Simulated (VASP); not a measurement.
## WS2: single point with PBEsol

The system is WS2, a slab with vacuum.

```
CELL_PARAMETERS angstrom
3.06224 0.00000 0.00000
-1.53112 2.65198 0.00000
0.00000 0.00000 23.88397
ATOMIC_POSITIONS crystal
W 0.33333 0.66667 0.63457
W 0.66667 0.33333 0.36543
S 0.33333 0.66667 0.29897
S 0.66667 0.33333 0.56805
S 0.33333 0.66667 0.43195
S 0.66667 0.33333 0.70103
```

* Program: VASP 6.6.1
* Task: single point
* Functional: PBEsol
* Potentials or basis: VASP PAW PBE potentials, release 64 (W_sv, S)
* Cutoff: 520 eV
* k mesh: 12 × 12 × 2
* Occupations: gaussian, width 0.05 eV
* Spin: no spin polarisation

```json
{
 "Largest force": "0.252 eV/Å",
 "Band gap on the k mesh": "1.65 eV (least direct gap 2.31 eV)"
}
```

Forces in eV/Å, atoms in the order of the input:
```
W    0.000  0.000 -0.001
W    0.000  0.000  0.001
S    0.000  0.000 -0.250
S    0.000  0.000 -0.252
S    0.000  0.000  0.252
S    0.000  0.000  0.250
```

Levels at points of the mesh, in eV from the valence-band top:
```csv
k point,band 24,band 25,band 26,band 27,band 28,band 29
"(0.00, 0.00, 0.00)",-1.38,-0.73,-0.07,3.18,3.18,3.18
"(0.50, 0.00, 0.00)",-1.08,-1.04,-0.98,3.39,3.40,3.43
"(0.00, 0.00, 0.50)",-1.38,-0.73,-0.07,3.18,3.18,3.18
"(0.50, 0.00, 0.50)",-1.08,-1.04,-0.98,3.39,3.40,3.43
```

It took 4.4 min on 1 thread of AMD EPYC 9R14 (Zen 4) (shared host), peak memory 0.38 GiB.

Caveat: there is no dipole correction, which matters where the two faces differ; the PAW data sets were made with another functional, which shifts forces and pressure a little; spin-orbit coupling is left out, which moves the levels of the heavy elements.
